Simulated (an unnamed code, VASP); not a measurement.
## HfGe: VASP beside the unnamed code

File INCAR:

```
SYSTEM = HfGe
ALGO     = Normal         ! electronic algorithm
EDIFF    = 1E-6           ! SCF threshold, eV
ENCUT    = 500            ! plane-wave cutoff, eV
GGA      = PS             ! functional
GGA_COMPAT= .False.      
ISIF     = 2              ! what is computed and relaxed
ISMEAR   = -1             ! smearing method
LASPH    = .True.         ! aspherical terms in the spheres
LCHARG   = .False.        ! write CHGCAR
LREAL    = .False.        ! projectors in reciprocal space
LWAVE    = .False.        ! write WAVECAR
NBANDS   = 19             ! bands
NELM     = 120            ! most SCF steps
PREC     = Accurate       ! precision mode
SIGMA    = 0.05           ! smearing width, eV
```

Contents of KPOINTS:

```
k-points
0
Gamma
  13 13 13
  0 0 0
```

Contents of POSCAR:

```
HfGe
1.0
    2.8653107692      0.0000000000      0.0000000000
    0.0000000000      2.8653107692      0.0000000000
    0.0000000000      0.0000000000      2.8653107692
Hf Ge
1 1
Direct
    0.0000000000      0.0000000000      0.0000000000
    0.5000000000      0.5000000000      0.5000000000
```

Input for the unnamed code:

```yaml
crystal:
  lattice:
    - [2.8653107692, 0.0, 0.0]
    - [0.0, 2.8653107692, 0.0]
    - [0.0, 0.0, 2.8653107692]
  atoms:
    - { symbol: Hf, position: [0.0, 0.0, 0.0] }
    - { symbol: Ge, position: [0.5, 0.5, 0.5] }
kpoints:
  mp_grid: { grid: [13, 13, 13] }
scf:
  occupations: { method: fermi_dirac, width: 0.05 }
hamiltonian:
  xc: pbesol
  pseudopotentials: { kind: all_electron, lapw: { basis_error: 0.001 } }
output:
  forces: true
  stress: true
  eigenvalues: true
  populations: true
```

Change from the starting cell: volume scaled by 0.65, LAPW.

Alike in both runs: task single point; functional PBEsol; k mesh 13 × 13 × 13; occupations fermi-dirac, width 0.05 eV; no spin polarisation.

|  | VASP | unnamed code |
| --- | --- | --- |
| version | VASP 6.6.1 | unnamed code |
| potentials or method | VASP PAW PBE potentials, release 64 (Hf_pv, Ge_d), cutoff 500 eV | all-electron LAPW, scalar-relativistic |

```tsv
	VASP	unnamed code	unnamed code less VASP
pressure (GPa)	130.8	129.8	-0.94
```

VASP's potentials were made for PBE, not for PBEsol. Both programs put the cell under a high pressure, so it lies far from rest at this level. The unnamed code ran all-electron here, and VASP with PAW potentials.

Neither program's run includes spin-orbit coupling. Noted on VASP's run: the cell as given lies far from equilibrium.

How long it took:

- unnamed code: 42 s of wall time on 1 thread of an Arm Neoverse V1, started by `dft run input.yaml --threads 1 --pin off --max-ram 2048MiB --backend cpu --events-out ev --progress --plain --runs-dir out`.

Each run was timed once on a shared host, so it is rough. A time includes anything else that the run computed. The unnamed code was a development build.
